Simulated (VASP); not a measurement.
Runs of VASP 6.6.1 on CoSi2. The structure is that of space group I4/mmm (No. 139), or close to it. The cells are those of the table. 

| cell | gap on the mesh (eV) | pressure (GPa) |
| --- | --- | --- |
| a = 4.135, b = 4.135, c = 3.377 Å, angles 65.9, 65.9, 48.2°, 3 atoms | none | 5.8 |
| a = 3.692, b = 3.692, c = 4.117 Å, angles 56.1, 56.1, 67.8°, 3 atoms | none | 6.3 |
| a = 4.027, b = 4.027, c = 3.473 Å, angles 64.5, 64.5, 51.1°, 3 atoms | none | (b) |
| a = 3.713, b = 3.713, c = 4.001 Å, angles 57.4, 57.4, 65.2°, 3 atoms | none | (a) |
| a = 3.684, b = 3.684, c = 4.254 Å, angles 54.7, 54.7, 70.5°, 3 atoms | none | 14.8 |
| a = 3.939, b = 3.939, c = 3.567 Å, angles 63.1, 63.1, 53.8°, 3 atoms | none | 1.5 |

Alike in all rows: task single point; level PBE; potentials or basis VASP PAW PBE potentials, release 64 (Co, Si); no spin polarisation; k mesh 18 × 18 × 18; cutoff (eV) 520; smearing gaussian 0.15 eV.

Question: Estimate the missing entries.

Answer: (a) 2.1; (b) 3.2.

Caveats: the run has no spin polarisation; the cell stands under pressure (at least some runs).

A gap of «none» marks levels without a gap at the run's occupations.

Run times: 6 timed runs behind this (PBE single point; inputs of 3 atoms) took 5.9 to 7.9 min of wall time each (median 6.5 min), on one MPI rank of Intel Xeon Platinum 8375C (Ice Lake). Launch command: `mpirun -np 1 vasp_std > vasp.out`. The hosts were shared, so the times are rough.
